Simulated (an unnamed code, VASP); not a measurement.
AlCo3 in VASP and in the unnamed code

```
Al Co
1.0
     6.75568    0.00000    0.00000
     0.00000    6.75568    0.00000
     0.00000    0.00000    6.75568
Al Co
1 3
Direct
  0.00000 0.00000 0.00000
  0.50000 0.50000 0.00000
  0.50000 0.00000 0.50000
  0.00000 0.50000 0.50000
```

Alike in both runs: task single point; functional PBEsol; k mesh 4 × 4 × 4; occupations gaussian, width 0.1 eV; collinear spin.

|  | VASP | unnamed code |
| --- | --- | --- |
| version | VASP 6.6.1 | unnamed code |
| potentials or method | VASP PAW PBE potentials, release 64 (Al, Co) | scalar-relativistic, plane waves, PAW |
| plane-wave cutoff (eV) | 520 | 420 |
| valence electrons in the cell | 30 | 54 |

VASP gave:

- gap on the k mesh at the Fermi level (eV): none
- pressure (GPa): -2.3
- net moment per atom (μB): 2.00
- size of the moment on the site where the two differ most (μB): 2.48

**Question.** Which values does the unnamed code return?

**Answer.** gap on the k mesh at the Fermi level (eV): none; pressure (GPa): -2.2; net moment per atom (μB): 1.99; size of the moment on the site where the two differ most (μB): 2.73.

VASP's potentials were made for PBE, not for PBEsol. Site moments also hang on the region over which each program counts them. A gap of «none» marks a metal or a gap that the smearing closes. With one functional, cell and mesh, what is left measures potentials, basis and numerics. VASP's potentials hold 30 valence electrons a cell and the unnamed code's 54, so a difference there can come from the potentials and not from the codes. The unnamed code's warnings: stability check not made.

How long it took:

- unnamed code: 8.5 min of wall time on 1 thread of an Intel Xeon 6975P-C (Granite Rapids), started by `dft run input.yaml --threads 1 --pin off --max-ram 2560MiB --backend cpu --events-out ev --progress --plain --runs-dir out`.

Each time is that of a single run on a shared host, so it is rough. A run may also have computed things that aren't shown. The unnamed code was a development build. These times show the scale of the cost.
